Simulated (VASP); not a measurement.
# Cs2NbAuF6 (Imm2) in VASP: single point with PBE

Aim: the single point of Cs2NbAuF6 with PBE.

Everything below comes from runs of VASP 6.6.1. Logs are shortened: lines on timing, memory, paths and dates and some standing lists are left out, and cuts for length are marked.

## Step 1: The cell of the first run

It takes space group Imm2 (No. 44, orthorhombic). The conventional cell has a = 7.112 Å, b = 7.112 Å, c = 10.057 Å, α = 90.00°, β = 90.00°, γ = 90.00°. Within 4.4 Å of Cs (site symmetry mm2) lie 12 F at 3.35 to 3.87 Å and 2 Nb at 4.15 Å and 2 Au at 4.15 Å. Within 4.7 Å of Cs (site symmetry mm2) lie 12 F at 3.60 Å and 4 Nb at 4.35 Å and 4 Au at 4.35 Å and 1 Cs at 4.65 Å. Within 2.6 Å of Nb (site symmetry mm2) lie 6 F at 1.94 Å. Au (site symmetry mm2) has 6 F at 3.09 Å and 6 Cs at 4.15 to 4.35 Å within 4.4 Å. F (site symmetry 1) has 1 Nb at 1.94 Å within 2.6 Å. F (site symmetry mm2) has 1 Nb at 1.94 Å within 2.6 Å. F (site symmetry mm2) has 1 Nb at 1.94 Å within 2.6 Å.

## Step 2: Single point, PBE (one atom moved)

Input file INCAR:

```
SYSTEM = Cs2NbAuF6
  PREC = Accurate
  ENCUT = 520
  EDIFF = 1E-6
  ISMEAR = 0
  SIGMA = 0.05
  LREAL = .False.
  LASPH = .True.
  NELM = 60
  ALGO = Normal
  ISIF = 2
  LWAVE = .False.
  LCHARG = .False.
  GGA = PE
  NBANDS = 53
```

Input file KPOINTS:

```
regular mesh
0
Gamma
  6 6 6
  0 0 0
```

Input file POSCAR:

```
Cs2NbAuF6
1.0
    0.0000000000      5.0286170000      5.0286170000
    5.0286170000      0.0000000000      5.0286170000
    5.0286170000      5.0286170000      0.0000000000
Cs Nb Au F
2 1 1 6
Direct
    0.7872865939      0.7872865939      0.7127134061
    0.2500000000      0.2500000000      0.2500000000
    0.0000000000      0.0000000000      0.0000000000
    0.5000000000      0.5000000000      0.5000000000
    0.8073350000      0.1926650000      0.1926650000
    0.1926650000      0.1926650000      0.8073350000
    0.1926650000      0.8073350000      0.8073350000
    0.1926650000      0.8073350000      0.1926650000
    0.8073350000      0.1926650000      0.8073350000
    0.8073350000      0.8073350000      0.1926650000
```

Potentials or basis: VASP PAW PBE potentials, release 64 (Cs_sv, Nb_sv, Au, F).

On the command line:

```
> cat potpaw_PBE.64/Cs_sv/POTCAR potpaw_PBE.64/Nb_sv/POTCAR potpaw_PBE.64/Au/POTCAR potpaw_PBE.64/F/POTCAR > POTCAR
> mpirun -np 1 vasp_std > vasp.out
```

OUTCAR:

```text
SYSTEM = Cs2NbAuF6
   PREC = Accurate
   ENCUT = 520
   EDIFF = 1E-6
   ISMEAR = 0
   LREAL = .False.
   LASPH = .True.
   NELM = 60
   ISIF = 2
   GGA = PE

 ion  position               nearest neighbor table
   1  0.787  0.787  0.713-
   2  0.250  0.250  0.250-
   3  0.000  0.000  0.000-   5 1.94   6 1.94   7 1.94   8 1.94   9 1.94  10 1.94
   4  0.500  0.500  0.500-
   5  0.807  0.193  0.193-   3 1.94
   6  0.193  0.193  0.807-   3 1.94
   7  0.193  0.807  0.807-   3 1.94
   8  0.193  0.807  0.193-   3 1.94
   9  0.807  0.193  0.807-   3 1.94
  10  0.807  0.807  0.193-   3 1.94

  LATTYP: Found a face centered cubic cell.
 ALAT       =    10.0572340000

  Lattice vectors:

 A1 = (   0.0000000000,   5.0286170000,   5.0286170000)
 A2 = (   5.0286170000,   0.0000000000,   5.0286170000)
 A3 = (   5.0286170000,   5.0286170000,   0.0000000000)

Analysis of symmetry for initial positions (statically):
=====================================================================
 Subroutine PRICEL returns:
 Original cell was already a primitive cell.

 Routine SETGRP: Setting up the symmetry group for a
 face centered cubic supercell.

 Subroutine GETGRP returns: Found  4 space group operations
 (whereof  4 operations were pure point group operations)
 out of a pool of 48 trial point group operations.

The static configuration has the point symmetry C_2v.

Analysis of symmetry for dynamics (positions and initial velocities):
=====================================================================
 Subroutine PRICEL returns:
 Original cell was already a primitive cell.

 Routine SETGRP: Setting up the symmetry group for a
 face centered cubic supercell.

 Subroutine GETGRP returns: Found  4 space group operations
 (whereof  4 operations were pure point group operations)
 out of a pool of 48 trial point group operations.

The dynamic configuration has the point symmetry C_2v.

 Subroutine INISYM returns: Found  4 space group operations
 (whereof  4 operations are pure point group operations),
 and found     1 'primitive' translations

----------------------------------------------------------------------------------------

                                     Primitive cell

  volume of cell :     254.3172

  direct lattice vectors                    reciprocal lattice vectors
     0.000000000  5.028617000  5.028617000    -0.099430917  0.099430917  0.099430917
     5.028617000  0.000000000  5.028617000     0.099430917 -0.099430917  0.099430917
     5.028617000  5.028617000  0.000000000     0.099430917  0.099430917 -0.099430917

  length of vectors
     7.111538361  7.111538361  7.111538361     0.172219400  0.172219400  0.172219400

  position of ions in fractional coordinates (direct lattice)
     0.787286594  0.787286594  0.712713406
     0.250000000  0.250000000  0.250000000
     0.000000000  0.000000000  0.000000000
     0.500000000  0.500000000  0.500000000
     0.807335000  0.192665000  0.192665000
     0.192665000  0.192665000  0.807335000
     0.192665000  0.807335000  0.807335000
     0.192665000  0.807335000  0.192665000
     0.807335000  0.192665000  0.807335000
     0.807335000  0.807335000  0.192665000

  ion indices of the primitive-cell ions
   primitive index   ion index
                 1           1
                 2           2
                 3           3
                 4           4
                 5           5
                 6           6
                 7           7
                 8           8
                 9           9
                10          10

----------------------------------------------------------------------------------------

 KPOINTS: regular mesh

Automatic generation of k-mesh.
 Grid dimensions read from file:
 generate k-points for:    6    6    6

 Generating k-lattice:

  Cartesian coordinates                     Fractional coordinates (reciprocal lattice)
    -0.016571820  0.016571820  0.016571820     0.166666667  0.000000000  0.000000000
     0.016571820 -0.016571820  0.016571820     0.000000000  0.166666667  0.000000000
     0.016571820  0.016571820 -0.016571820     0.000000000  0.000000000  0.166666667

  Length of vectors
     0.028703233  0.028703233  0.028703233

  Shift w.r.t. Gamma in fractional coordinates (k-lattice)
     0.000000000  0.000000000  0.000000000

 Subroutine IBZKPT returns following result:
 ===========================================

 Found     46 irreducible k-points:

 Following reciprocal coordinates:
            Coordinates               Weight
  0.000000  0.000000  0.000000      1.000000
  0.166667  0.000000  0.000000      4.000000
  0.000000  0.000000  0.166667      4.000000
  0.333333  0.000000  0.000000      4.000000
  0.000000  0.000000  0.333333      4.000000
  0.500000  0.000000  0.000000      2.000000
[... 16 lines left out ...]
  0.000000 -0.166667  0.166667      8.000000
  0.166667  0.166667  0.333333      2.000000
 [... further k-points ...]
   k-points           NKPTS =     46   k-points in BZ     NKDIM =     46   number of bands    NBANDS=     53
   number of dos      NEDOS =    301   number of ions     NIONS =     10
   total plane-waves  NPLWV = 157464
   dimension x,y,z NGX =    54 NGY =   54 NGZ =   54
   dimension x,y,z NGXF=   108 NGYF=  108 NGZF=  108
   ions per type =               2   1   1   6
   NGX,Y,Z   is equivalent  to a cutoff of  12.62, 12.62, 12.62 a.u.
   NGXF,Y,Z  is equivalent  to a cutoff of  25.25, 25.25, 25.25 a.u.
 SYSTEM =  Cs2NbAuF6
   PREC   = accura    normal or accurate (medium, high low for compatibility)
   ISTART =      0    job   : 0-new  1-cont  2-samecut
   ICHARG =      2    charge: 1-file 2-atom 10-const
   ISPIN  =      1    spin polarized calculation?
   LNONCOLLINEAR =      F non collinear calculations
   LSORBIT =      F    spin-orbit coupling
   LASPH  =      T    aspherical Exc in radial PAW
   ENCUT  =  520.0 eV  38.22 Ry    6.18 a.u.  13.22 13.22 13.22*2*pi/ulx,y,z
   NELM   =     60;   NELMIN=  2; NELMDL= -5     # of ELM steps
   EDIFF  = 0.1E-05   stopping-criterion for ELM
   LREAL  =      F    real-space projection
   EDIFFG = 0.1E-04   stopping-criterion for IOM
   NSW    =      0    number of steps for IOM
   IBRION =     -1    ionic relax: 0-MD 1-quasi-New 2-CG
   NFREE  =      0    steps in history (QN), initial steepest desc. (CG)
   ISIF   =      2    stress and relaxation
   ISYM   =      2    0-nonsym 1-usesym 2-fastsym
   POTIM  = 0.5000    time-step for ionic-motion
   TEBEG  =    0.0;   TEEND  =   0.0 temperature during run
   PSTRESS=    0.0 pullay stress
   NELECT =      84.0000    total number of electrons
   NUPDOWN=      -1.0000    fix difference up-down
   EMIN   =  10.00;   EMAX   =-10.00  energy-range for DOS
   EFERMI =   0.00;   METHOD = LEGACY
   ISMEAR =     0;   SIGMA  =   0.05  broadening in eV -4-tet -1-fermi 0-gaus
   EFERMI_NEDOS =   21; number of points for ismear=-14 and -15
   IALGO  =     38    algorithm
   IMIX   =      4    mixing-type and parameters
     AMIX     =   0.40;   BMIX     =  1.00
     AMIX_MAG =   1.60;   BMIX_MAG =  1.00
  volume/ion in A,a.u.               =      25.43       171.62
  Fermi-wavevector in a.u.,A,eV,Ry     =   1.131643  2.138495 17.423831  1.280615
  Thomas-Fermi vector in A             =   2.268342
   LORBIT       =      0    0 simple, 1 ext, 2 COOP (PROOUT), +10 PAW based schemes
   GGA     = PE    functional components
   LHFCALC =     F    Hartree Fock is set to
   AEXX    =    0.0000 exact exchange contribution
   IVDW    =     0    specifies the selected vdW correction
   LEPSILON=     F    determine dielectric tensor
   LRPA    =     F    only Hartree local field effects (RPA)
 non-spin polarized calculation
 Gauss-broadening in eV      SIGMA  =   0.05
  energy-cutoff  :      520.00
  volume of cell :      254.32
 maximum number of plane-waves:      6863
 NGX is ok and might be reduce to    54

 number of electron      84.0000024 magnetization

 Free energy of the ion-electron system (eV)
  ---------------------------------------------------
  ext. energy  EPLUGINS =         0.00000000
  ---------------------------------------------------
  free energy    TOTEN  =       -50.72954604 eV

  energy without entropy =      -50.72668293  energy(sigma->0) =      -50.72811449

 E-fermi :   1.6786     XC(G=0):  -7.8835

 val. band max:        1.6653783989   @ k =   0.5000   0.0000   0.0000
 cond. band min:       1.7540493742   @ k =   0.0000   0.0000   0.5000
 fundamental gap:      0.0886709753
 Fermi energy:         1.6785731309

 k-point     1 :       0.0000    0.0000    0.0000
  band No.  band energies     occupation
      1     -57.2247      2.00000
      2     -33.4866      2.00000
      3     -33.4815      2.00000
      4     -33.4811      2.00000
      5     -23.5566      2.00000
      6     -23.4961      2.00000
[... 45 lines left out ...]
     52       6.2053      0.00000
     53       6.2333      0.00000

 k-point     2 :       0.1667    0.0000    0.0000
  band No.  band energies     occupation
      1     -57.2247      2.00000
      2     -33.4866      2.00000
      3     -33.4815      2.00000
      4     -33.4811      2.00000
      5     -23.5553      2.00000
      6     -23.4963      2.00000
[... 45 lines left out ...]
     52       6.2608      0.00000
     53       6.2616      0.00000
[... 1174 lines left out ...]
     52       6.3758      0.00000
     53       6.6912      0.00000

 k-point    24 :       0.1667    0.1667    0.3333
  band No.  band energies     occupation
      1     -57.2247      2.00000
      2     -33.4866      2.00000
      3     -33.4815      2.00000
      4     -33.4811      2.00000
      5     -23.5526      2.00000
      6     -23.4968      2.00000
[... 45 lines left out ...]
     52       6.4437      0.00000
     53       6.6275      0.00000

 [... further k-points ...]

------------------------ aborting loop because EDIFF is reached ----------------------------------------

  FORCE on cell =-STRESS in cart. coord.  units (eV):
  Direction    XX          YY          ZZ          XY          YZ          ZX
  --------------------------------------------------------------------------------------
  -------------------------------------------------------------------------------------
  Total       -0.3609100     -0.3609100     -0.3550062      0.5958228      0.0000000      0.0000000
  in kB       -2.2737033     -2.2737033     -2.2365098      3.7536347      0.0000000      0.0000000
  external PRESSURE =      -2.2613055 kB  Pullay stress =       0.0000000 kB

 VOLUME and BASIS-vectors are now :
 -----------------------------------------------------------------------------
  energy-cutoff  :      520.00
  volume of cell :      254.32
      direct lattice vectors                 reciprocal lattice vectors
     0.000000000  5.028617000  5.028617000    -0.099430917  0.099430917  0.099430917
     5.028617000  0.000000000  5.028617000     0.099430917 -0.099430917  0.099430917
     5.028617000  5.028617000  0.000000000     0.099430917  0.099430917 -0.099430917

 POSITION                                       TOTAL-FORCE (eV/Angst)
 -----------------------------------------------------------------------------------
      7.54293      7.54293      7.91793         0.000000     -0.000000     -0.128516
      2.51431      2.51431      2.51431         0.000000     -0.000000      0.076221
      0.00000      0.00000      0.00000         0.000000     -0.000000      0.241165
      5.02862      5.02862      5.02862         0.000000     -0.000000     -0.022144
      1.93768      5.02862      5.02862        -0.577596      0.046806     -0.026867
      5.02862      5.02862      1.93768         0.000000     -0.000000     -0.630877
      8.11956      5.02862      5.02862         0.577596     -0.046806     -0.026867
      5.02862      1.93768      5.02862         0.046806     -0.577596     -0.026867
      5.02862      8.11956      5.02862        -0.046806      0.577596     -0.026867
      5.02862      5.02862      8.11956        -0.000000     -0.000000      0.571620
 -----------------------------------------------------------------------------------
    total drift:                               -0.000000     -0.000000      0.000329

  FREE ENERGIE OF THE ION-ELECTRON SYSTEM (eV)
  ---------------------------------------------------
  free  energy   TOTEN  =       -50.7295460411 eV

  energy  without entropy=      -50.7266829295  energy(sigma->0) =      -50.72811449
```

Wall time 20 min (1 thread of Intel Xeon 8481C, shared host); peak memory 0.78 GiB.

What came out:

```yaml
Free_energy: -50.7295 eV
Pressure: -0.2 GPa
Largest_force: 0.631 eV/Å
Band_gap_on_the_k_mesh: 0.09 eV (least direct gap 0.10 eV)
```

Forces in eV/Å, atoms in the order of the input:
```
Cs   0.000  0.000 -0.129
Cs   0.000  0.000  0.076
Nb   0.000  0.000  0.241
Au   0.000  0.000 -0.022
F   -0.578  0.047 -0.027
F    0.000  0.000 -0.631
F    0.578 -0.047 -0.027
F    0.047 -0.578 -0.027
F   -0.047  0.578 -0.027
F    0.000  0.000  0.572
```

Stress tensor (GPa, compression positive):
```
-0.23  0.38  0.00
 0.38 -0.23  0.00
 0.00  0.00 -0.22
```

Levels at points of the mesh, in eV from the valence-band top:
| k point | band 39 | band 40 | band 41 | band 42 | band 43 | band 44 | band 45 | band 46 |
| --- | --- | --- | --- | --- | --- | --- | --- | --- |
| (0.00, 0.00, 0.00) | -0.95 | -0.85 | -0.84 | -0.41 | 0.12 | 0.12 | 0.14 | 3.46 |
| (0.50, 0.00, 0.00) | -0.93 | -0.78 | -0.78 | 0.00 | 0.10 | 0.10 | 0.11 | 2.94 |
| (0.00, 0.00, 0.50) | -0.93 | -0.78 | -0.78 | -0.03 | 0.09 | 0.11 | 0.12 | 2.98 |
| (0.50, 0.50, 0.00) | -0.92 | -0.84 | -0.81 | -0.20 | 0.11 | 0.13 | 0.14 | 2.87 |
| (0.00, 0.50, 0.50) | -0.93 | -0.83 | -0.82 | -0.18 | 0.11 | 0.13 | 0.13 | 2.84 |

Caveat: the cell differs from its parent crystal (one atom moved); spin-orbit coupling is left out, which moves the levels of the heavy elements.
